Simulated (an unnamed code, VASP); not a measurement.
One calculation of Te, two programs

```
CELL_PARAMETERS angstrom
3.82029 -2.14820 0.00000
3.82029 2.14820 0.00000
-0.09429 0.00000 5.97609
ATOMIC_POSITIONS crystal
Te 0.00000 0.00000 0.00000
Te 0.30945 0.30945 0.33881
Te 0.69055 0.69055 0.66119
```

Alike in both runs: functional HSE06; k mesh 4 × 4 × 3; occupations fermi-dirac, width 0.05 eV; no spin polarisation.

```csv
,VASP,unnamed code
version,VASP 6.6.1,unnamed code
potentials or method,"VASP PAW PBE potentials, release 64 (Te)",unnamed-code PAW
plane-wave cutoff (eV),520,420
valence electrons in the cell,18,48
task,single point,band structure
```

|  | VASP | unnamed code | unnamed code less VASP |
| --- | --- | --- | --- |
| pressure (GPa) | -1.7 | -1.1 | +0.57 |
| traceless stress, the component that is largest in VASP (GPa) | 0.56 | 0.48 | -0.079 |
| rms of the force components (eV/Å) | 0.169 | 0.160 | -0.0093 |

Atom by atom the forces differ by 0.010 eV/Å (rms over components). With one functional, cell and mesh, what is left measures potentials, basis and numerics. VASP's potentials hold 18 valence electrons a cell and the unnamed code's 48, so a difference there can come from the potentials and not from the codes.

Neither program's run includes spin-orbit coupling.

Run times:

|  | VASP | unnamed code |
| --- | --- | --- |
| wall time | not given | 144 s |
| run on | 1 core | 2 threads |
| processor | Intel Xeon 8259CL | AMD EPYC 9R45 (Zen 5) |
| launch command | `mpirun -np 1 vasp_std > vasp.out` | `dft run input.yaml --threads 2 --pin off --max-ram 5632MiB --backend cpu --events-out ev --progress --plain --runs-dir out` |

Each time is that of a single run on a host shared with other jobs, which can slow it. A time includes anything else that the run computed. The unnamed code was a development build.
